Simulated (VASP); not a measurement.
# Ga2BSb3 (P-3m1) in VASP: relaxation of cell and atoms with PBE

Aim: the relaxation of cell and atoms of Ga2BSb3 with PBE.

Program: VASP 6.6.1. These are calculated values, not measurements. Logs are shortened: lines on timing, memory, paths and dates and some standing lists are left out, and cuts for length are marked.

## Step 1: The cell of the first run

It takes space group P-3m1 (No. 164, trigonal). The conventional cell has a = 5.831 Å, b = 5.831 Å, c = 4.805 Å, α = 90.00°, β = 90.00°, γ = 120.00°. Ga (site symmetry 3m) has 3 Sb at 2.39 Å within 3.2 Å. B (site symmetry -3m) has 6 Sb at 2.92 Å and 6 Ga at 3.77 Å within 3.8 Å. Within 3.2 Å of Sb (site symmetry 2/m) lie 2 Ga at 2.39 Å and 4 Sb at 2.92 Å and 2 B at 2.92 Å.

The cell was generated, and may not be a known phase.

## Step 2: Relaxation of cell and atoms, PBE

INCAR reads:

```
  PREC = Accurate
  ENCUT = 560
  EDIFF = 1E-7
  ISMEAR = 0
  SIGMA = 0.1
  LREAL = F
  LASPH = T
  NELM = 120
  ALGO = Normal
  ISIF = 3
  LWAVE = F
  LCHARG = F
  GGA = PE
  IBRION = 2
  NSW = 90
  EDIFFG = -0.04
  GGA_COMPAT = F
  NELMIN = 4
```

KPOINTS reads:

```
Automatic mesh
0
Gamma
  3 3 4
```

POSCAR reads:

```
Ga2BSb3
1.0
    5.8306751900      0.0000000000      0.0000000000
   -2.9153375900      5.0495128300      0.0000000000
    0.0000000000      0.0000000000      4.8048741600
Ga B Sb
2 1 3
Direct
    0.3333333300      0.6666666700      0.8517562800
    0.6666666700      0.3333333300      0.1482437200
    0.0000000000      0.0000000000      0.5000000000
    0.5000000000      0.0000000000      0.5000000000
    0.0000000000      0.5000000000      0.5000000000
    0.5000000000      0.5000000000      0.5000000000
```

Potentials or basis: VASP PAW PBE potentials, release 64 (Ga_d, B, Sb_d_GW).

Launch:

```console
$ cat potpaw_PBE.64/Ga_d/POTCAR potpaw_PBE.64/B/POTCAR potpaw_PBE.64/Sb_d_GW/POTCAR > POTCAR
$ mpirun -np 1 vasp_std > vasp.out
```

OUTCAR:

```text
PREC = Accurate
   ENCUT = 560
   EDIFF = 1E-7
   ISMEAR = 0
   LREAL = F
   LASPH = T
   NELM = 120
   ISIF = 3
   GGA = PE
   IBRION = 2
   NSW = 90
   EDIFFG = -0.04
   NELMIN = 4

 ion  position               nearest neighbor table
   1  0.333  0.667  0.852-   4 2.39   5 2.39   6 2.39
   2  0.667  0.333  0.148-   4 2.39   5 2.39   6 2.39
   3  0.000  0.000  0.500-
   4  0.500  0.000  0.500-   2 2.39   1 2.39   6 2.92   6 2.92   5 2.92   5 2.92
   5  0.000  0.500  0.500-   2 2.39   1 2.39   4 2.92   4 2.92   6 2.92   6 2.92
   6  0.500  0.500  0.500-   2 2.39   1 2.39   4 2.92   4 2.92   5 2.92   5 2.92

  LATTYP: Found a hexagonal cell.
 ALAT       =     5.8306751900
 C/A-ratio  =     0.8240682260

  Lattice vectors:

 A1 = (   5.8306751900,   0.0000000000,   0.0000000000)
 A2 = (  -2.9153375900,   5.0495128300,   0.0000000000)
 A3 = (   0.0000000000,   0.0000000000,   4.8048741600)

Analysis of symmetry for initial positions (statically):
=====================================================================
 Subroutine PRICEL returns:
 Original cell was already a primitive cell.

 Routine SETGRP: Setting up the symmetry group for a
 hexagonal supercell.

 Subroutine GETGRP returns: Found 12 space group operations
 (whereof 12 operations were pure point group operations)
 out of a pool of 24 trial point group operations.

The static configuration has the point symmetry D_3d.

Analysis of symmetry for dynamics (positions and initial velocities):
=====================================================================
 Subroutine PRICEL returns:
 Original cell was already a primitive cell.

 Routine SETGRP: Setting up the symmetry group for a
 hexagonal supercell.

 Subroutine GETGRP returns: Found 12 space group operations
 (whereof 12 operations were pure point group operations)
 out of a pool of 24 trial point group operations.

The dynamic configuration has the point symmetry D_3d.

 Subroutine INISYM returns: Found 12 space group operations
 (whereof 12 operations are pure point group operations),
 and found     1 'primitive' translations

----------------------------------------------------------------------------------------

                                     Primitive cell

  volume of cell :     141.4654

  direct lattice vectors                    reciprocal lattice vectors
     5.830675190  0.000000000  0.000000000     0.171506724  0.099019453  0.000000000
    -2.915337590  5.049512830  0.000000000     0.000000000  0.198038907  0.000000000
     0.000000000  0.000000000  4.804874160     0.000000000  0.000000000  0.208121996

  length of vectors
     5.830675190  5.830675183  4.804874160     0.198038906  0.198038907  0.208121996

  position of ions in fractional coordinates (direct lattice)
     0.333333330  0.666666670  0.851756280
     0.666666670  0.333333330  0.148243720
     0.000000000  0.000000000  0.500000000
[... 73 lines left out ...]
   IBRION =      2    ionic relax: 0-MD 1-quasi-New 2-CG
   NFREE  =      1    steps in history (QN), initial steepest desc. (CG)
   ISIF   =      3    stress and relaxation
   ISYM   =      2    0-nonsym 1-usesym 2-fastsym
   POTIM  = 0.5000    time-step for ionic-motion
   TEBEG  =    0.0;   TEEND  =   0.0 temperature during run
   PSTRESS=    0.0 pullay stress
   NELECT =      74.0000    total number of electrons
   NUPDOWN=      -1.0000    fix difference up-down
   EMIN   =  10.00;   EMAX   =-10.00  energy-range for DOS
   EFERMI =   0.00;   METHOD = LEGACY
   ISMEAR =     0;   SIGMA  =   0.10  broadening in eV -4-tet -1-fermi 0-gaus
   EFERMI_NEDOS =   21; number of points for ismear=-14 and -15
   IALGO  =     38    algorithm
   IMIX   =      4    mixing-type and parameters
     AMIX     =   0.40;   BMIX     =  1.00
     AMIX_MAG =   1.60;   BMIX_MAG =  1.00
  volume/ion in A,a.u.               =      23.58       159.11
  Fermi-wavevector in a.u.,A,eV,Ry     =   1.319072  2.492685 23.673483  1.739952
  Thomas-Fermi vector in A             =   2.448997
   LORBIT       =      0    0 simple, 1 ext, 2 COOP (PROOUT), +10 PAW based schemes
   GGA     = PE    functional components
   LHFCALC =     F    Hartree Fock is set to
   AEXX    =    0.0000 exact exchange contribution
   IVDW    =     0    specifies the selected vdW correction
   LEPSILON=     F    determine dielectric tensor
   LRPA    =     F    only Hartree local field effects (RPA)
 conjugate gradient relaxation of ions
 non-spin polarized calculation
 Gauss-broadening in eV      SIGMA  =   0.10
  energy-cutoff  :      560.00
  volume of cell :      141.47
 maximum number of plane-waves:      4284
 NGX is ok and might be reduce to    48

--------------------------------------- Ionic step        1  -------------------------------------------

 number of electron      74.0000002 magnetization

 Free energy of the ion-electron system (eV)
  ---------------------------------------------------
  ext. energy  EPLUGINS =         0.00000000
  ---------------------------------------------------
  free energy    TOTEN  =       -14.53618234 eV

  energy without entropy =      -14.53004503  energy(sigma->0) =      -14.53311368

 E-fermi :   5.2214     XC(G=0):  -9.8429

 val. band max:        5.0512909595   @ k =   0.3333  -0.0000   0.0000
 cond. band min:       5.2658097080   @ k =   0.3333   0.3333   0.5000
 fundamental gap:      0.2145187485
 Fermi energy:         5.2214490928

 k-point     1 :       0.0000    0.0000    0.0000
  band No.  band energies     occupation
      1     -24.9892      2.00000
      2     -24.9207      2.00000
      3     -24.9207      2.00000
      4     -24.8389      2.00000
      5     -24.7616      2.00000
      6     -24.7616      2.00000
[... 572 lines left out ...]
  FREE ENERGIE OF THE ION-ELECTRON SYSTEM (eV)
  ---------------------------------------------------
  free  energy   TOTEN  =       -18.7113066852 eV

  energy  without entropy=      -18.6670535681  energy(sigma->0) =      -18.68918013

[... ionic steps 4 to 10 ...]

--------------------------------------- Ionic step       11  -------------------------------------------

 number of electron      73.9999977 magnetization

------------------------ aborting loop because EDIFF is reached ----------------------------------------
[... 75 lines left out ...]
--------------------------------------- Ionic step       13  -------------------------------------------

 number of electron      73.9999998 magnetization

 Free energy of the ion-electron system (eV)
  ---------------------------------------------------
  ext. energy  EPLUGINS =         0.00000000
  ---------------------------------------------------
  free energy    TOTEN  =       -19.23609392 eV

  energy without entropy =      -19.21595535  energy(sigma->0) =      -19.22602464

 E-fermi :   3.4297     XC(G=0):  -8.8723

 val. band max:        3.3911474724   @ k =   0.3333  -0.0000   0.2500
 cond. band min:       3.5038969769   @ k =   0.3333  -0.0000   0.0000
 fundamental gap:      0.1127495045
 Fermi energy:         3.4296631698

 k-point     1 :       0.0000    0.0000    0.0000
  band No.  band energies     occupation
      1     -26.4540      2.00000
      2     -26.4350      2.00000
      3     -26.4350      2.00000
      4     -26.2511      2.00000
      5     -26.2511      2.00000
      6     -26.2329      2.00000
[... 492 lines left out ...]
  FREE ENERGIE OF THE ION-ELECTRON SYSTEM (eV)
  ---------------------------------------------------
  free  energy   TOTEN  =       -19.2360939177 eV

  energy  without entropy=      -19.2159553537  energy(sigma->0) =      -19.22602464

 reached required accuracy - stopping structural energy minimisation
```

OSZICAR:

```text
N       E                     dE             d eps       ncg     rms          rms(c)
DAV:   1     0.775002955666E+03    0.77500E+03   -0.28096E+04  1416   0.160E+04
DAV:   2     0.188304296352E+03   -0.58670E+03   -0.57586E+03  1708   0.217E+03
DAV:   3     0.115771557862E+02   -0.17673E+03   -0.17360E+03  1748   0.443E+02
[... 180 lines left out ...]
DAV:   7    -0.192360931545E+02   -0.65003E-06   -0.44879E-06  1464   0.282E-02    0.247E-03
DAV:   8    -0.192360936423E+02   -0.48779E-06   -0.93016E-07  1032   0.199E-02    0.608E-04
DAV:   9    -0.192360938046E+02   -0.16232E-06   -0.14031E-07   744   0.834E-03    0.319E-04
DAV:  10    -0.192360939247E+02   -0.12011E-06   -0.17144E-07   728   0.587E-03    0.183E-04
DAV:  11    -0.192360939177E+02    0.70140E-08   -0.32219E-08   632   0.694E-03
  13 F= -.19236094E+02 E0= -.19226025E+02  d E =-.425385E-02
```

CONTCAR:

```text
Ga2BSb3
   1.00000000000000
     5.9276701103888376   -0.0000000000766964    0.0000000000000000
    -2.9638350501776634    5.1335128951903037   -0.0000000000000000
     0.0000000000000000   -0.0000000000000000    5.9104302625598697
  Ga              B               Sb
     2     1     3
Direct
     0.3333333300000021    0.6666666699999979    0.9508901976309619
     0.6666666699999979    0.3333333300000021    0.0491098023690451
     0.0000000000000000    0.0000000000000000    0.5000000000000000
     0.5000000000000000    0.0000000000000000    0.5000000000000000
     0.0000000000000000    0.5000000000000000    0.5000000000000000
     0.5000000000000000    0.5000000000000000    0.5000000000000000

  0.00000000E+00  0.00000000E+00  0.00000000E+00
  0.00000000E+00  0.00000000E+00  0.00000000E+00
  0.00000000E+00  0.00000000E+00  0.00000000E+00
  0.00000000E+00  0.00000000E+00  0.00000000E+00
  0.00000000E+00  0.00000000E+00  0.00000000E+00
  0.00000000E+00  0.00000000E+00  0.00000000E+00
```

It took 19 min on 1 thread of Intel Xeon Platinum 8259CL at 2.50GHz (Skylake/Cascade Lake), shared host; peak memory 0.36 GiB.

What came out:

- Free energy: -19.2361 eV
- Relaxed volume: 29.98 Å³/atom
- Relaxed cell: a = 5.928 Å, b = 5.928 Å, c = 5.910 Å, α = 90.00°, β = 90.00°, γ = 120.00°
- Space group after relaxing (to 0.1 Å): P-3m1 (No. 164)
- Energy gained by relaxing: 783.3 meV/atom
- Ionic steps: 13
- Pressure after relaxing: 0.0 GPa
- Largest force after relaxing: 0.030 eV/Å
- Band gap on the k mesh: zero (bands 37 and 38 overlap by 0.53 eV)

Forces in eV/Å, atoms in the order of the input:
```
Ga   0.000  0.000  0.030
Ga   0.000  0.000 -0.030
B    0.000  0.000  0.000
Sb   0.000  0.000  0.000
Sb   0.000  0.000  0.000
Sb   0.000  0.000  0.000
```

Step by step:
| step | energy change (eV) | largest force (eV/Å) | pressure (GPa) | volume (Å³) |
| --- | --- | --- | --- | --- |
| 1 | 0.0000 | 7.0152 | 23.05 | 141.47 |
| 2 | -3.7955 | 0.0394 | -4.02 | 222.67 |
| 3 | -4.1751 | 0.7667 | -0.76 | 193.14 |
| 4 | -4.1777 | 0.6827 | -1.06 | 195.13 |
| 5 | -4.2964 | 0.6289 | -0.90 | 190.50 |
| 6 | -4.5916 | 0.4399 | 0.49 | 176.64 |
| 7 | -3.3347 | 0.1133 | 12.52 | 149.33 |
| 8 | -4.6188 | 0.3981 | 0.93 | 174.16 |
| 9 | -4.6238 | 0.3660 | 1.51 | 171.69 |
| 10 | -4.6947 | 0.0530 | 0.55 | 177.44 |
| 11 | -4.6957 | 0.0213 | 0.39 | 178.22 |
| 12 | -4.6986 | 0.0361 | -0.23 | 180.79 |
| 13 | -4.6999 | 0.0303 | -0.01 | 179.85 |

Final structure:
```cif
data_structure
_symmetry_space_group_name_H-M 'P 1'
_symmetry_Int_Tables_number 1
_cell_length_a 5.9277
_cell_length_b 5.9277
_cell_length_c 5.9104
_cell_angle_alpha 90.000
_cell_angle_beta 90.000
_cell_angle_gamma 120.000
_cell_volume 179.85
loop_
_atom_site_label
_atom_site_type_symbol
_atom_site_fract_x
_atom_site_fract_y
_atom_site_fract_z
_atom_site_occupancy
Ga1 Ga 0.33333 0.66667 0.95089 1
Ga2 Ga 0.66667 0.33333 0.04911 1
B1 B 0.00000 0.00000 0.50000 1
Sb1 Sb 0.50000 0.00000 0.50000 1
Sb2 Sb 0.00000 0.50000 0.50000 1
Sb3 Sb 0.50000 0.50000 0.50000 1
```

Levels at points of the mesh, in eV from the Fermi level:
| k point | band 33 | band 34 | band 35 | band 36 | band 37 | band 38 | band 39 | band 40 | band 41 | band 42 |
| --- | --- | --- | --- | --- | --- | --- | --- | --- | --- | --- |
| (0.00, 0.00, 0.00) | -4.91 | -4.79 | -2.55 | -0.25 | -0.25 | 0.65 | 0.76 | 0.76 | 0.84 | 2.38 |
| (0.00, 0.00, 0.50) | -4.87 | -3.89 | -1.68 | -1.68 | -1.30 | 0.73 | 1.41 | 1.97 | 1.97 | 2.66 |

Caveat: the k points lie up to 0.41 Å⁻¹ apart in the final cell, too coarse for converged energies and pressures of a metal; the volume moved by over 15 % at a fixed basis, so the end points are rough; semilocal functionals underestimate gaps, and a narrow one can read as zero; spin-orbit coupling is left out, which moves the levels of the heavy elements.

The gap in the log of VASP goes by the Fermi energy; the results here count the filled bands.